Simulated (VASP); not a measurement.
A run of VASP 6.6.1 is set up as follows.

File INCAR:

```
ALGO = Normal
EDIFF = 1E-6
ENCUT = 520
GGA = PE
ISIF = 2
ISMEAR = 0
IVDW = 12
LASPH = True
LCHARG = False
LREAL = False
LWAVE = False
NBANDS = 11
NELM = 60
PREC = Accurate
SIGMA = 0.03
```

Contents of KPOINTS:

```
k-points
0
Gamma
  18 18 18
```

The input POSCAR:

```
C
1.0
    0.0000000000      2.1997560154      3.3467903578
    1.2142451141      0.0000000000      3.3467903578
    1.2142451141      2.1997560154      0.0000000000
C
2
Direct
    0.1666966007      0.8333033993      0.1666966007
    0.8333033993      0.1666966007      0.8333033993
```

Potentials or basis: VASP PAW PBE potentials, release 64 (C).

Run with:

```console
$ cat potpaw_PBE.64/C/POTCAR > POTCAR
$ mpirun -np 1 vasp_std > vasp.out
```

(1) Predict the dispersion energy per atom.

(2) What does it give for the largest force?

(3) Estimate the pressure.

Answers

(1) -0.156 eV.

(2) 0.377 eV/Å.

(3) -5.2 GPa.

Caveat: the stress differs along the axes, from -28 to 12 GPa.

The PBE+D3(BJ) single point behind this (2 atoms in its input) needed 4.4 min of wall time on one MPI rank of Intel Xeon Platinum 8259CL (Skylake/Cascade Lake). The host was shared with other jobs, which can slow a run.
